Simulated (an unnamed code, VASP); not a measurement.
## Two plane-wave programs on HPtS2

File INCAR:

```
PREC = Accurate
ENCUT = 400
EDIFF = 1E-6
ISMEAR = -5
SIGMA = 0.05
LREAL = False
LASPH = True
NELM = 200
ALGO = Normal
ISIF = 2
LWAVE = False
LCHARG = False
ISPIN = 2
MAGMOM = 0 0 0 1
LORBIT = 11
LMAXMIX = 4
LDIPOL = True
IDIPOL = 3
DIPOL = 0.5 0.5 0.326
GGA = RE
IVDW = 12
NBANDS = 24
GGA_COMPAT = False
NELMDL = -8
```

The input KPOINTS:

```
Automatic mesh
0
Gamma
  9 9 1
```

File POSCAR:

```
HPtS2
1.0
    3.5415269801      0.0000000000      0.0000000000
   -1.7707634901      3.0670523330      0.0000000000
    0.0000000000      0.0000000000     17.9835335844
S Pt H
2 1 1
Direct
    0.6666666667      0.3333333333      0.2224256974
    0.3333333333      0.6666666667      0.3605261199
    0.0000000000      0.0000000000      0.2914759086
    0.3333333333      0.8333333333      0.4311685787
```

Input for the unnamed code:

```yaml
crystal:
  lattice:
    - [3.5415269801, 0.0, 0.0]
    - [-1.7707634901, 3.067052333, 0.0]
    - [0.0, 0.0, 17.9835335844]
  atoms:
    - { symbol: S, position: [0.6666666667, 0.3333333333, 0.2224256974] }
    - { symbol: Pt, position: [0.0, 0.0, 0.2914759086] }
    - { symbol: S, position: [0.3333333333, 0.6666666667, 0.3605261199] }
    - { symbol: H, position: [0.3333333333, 0.8333333333, 0.4311685787], spin: 1.0 }
kpoints:
  mp_grid: { grid: [9, 9, 1] }
hamiltonian:
  xc: revpbe
  pseudopotentials: { kind: paw, paw: { folder: soft_1 } }
  dispersion: d3bj
scf:
  occupations: { method: tetrahedron }
output:
  forces: true
  eigenvalues: true
magnetization:
  spin_polarized: true
efield:
  axis: 3
  dipole_correction: true
  ramp_width: 0.04
```

Alike in both runs: task single point; functional revPBE; dispersion D3(BJ); k mesh 9 × 9 × 1; occupations tetrahedron; collinear spin.

|  | VASP | unnamed code |
| --- | --- | --- |
| version | VASP 6.6.1 | unnamed code |
| potentials or method | VASP PAW PBE potentials, release 64 (S, Pt, H) | scalar-relativistic, plane waves, PAW |
| plane-wave cutoff (eV) | 400 | 420 |
| valence electrons in the cell | 23 | 31 |

|  | VASP | unnamed code | unnamed code less VASP |
| --- | --- | --- | --- |
| gap on the k mesh at the Fermi level (eV) | none | none | - |
| rms of the force components (eV/Å) | 0.348 | 0.343 | -0.0047 |
| net moment per atom (μB) | 0.04 | 0.04 | 0.000 |

VASP's potentials were made for PBE, not for revPBE. A gap of «none» marks a metal or a gap that the smearing closes. VASP's potentials hold 23 valence electrons a cell and the unnamed code's 31, so a difference there can come from the potentials and not from the codes. The unnamed code's warnings: band table not solved further, stability check not made, tetrahedron derivatives may miss energy slope.

Spin-orbit coupling is off throughout.

Cost of the runs:

|  | unnamed code | VASP |
| --- | --- | --- |
| wall time | 29 s | not given |
| run on | 1 thread | 1 core |
| processor | Intel Xeon 6975P-C (Granite Rapids) | virtual AMD Turin |
| launch command | `dft run input.yaml --threads 1 --pin off --max-ram 3072MiB --backend cpu --events-out ev --progress --plain --runs-dir out` | `mpirun -np 1 vasp_std > vasp.out` |

Each run was timed once on a host shared with other jobs, which can slow it. A run may also have computed things that aren't shown. The unnamed code was a development build.
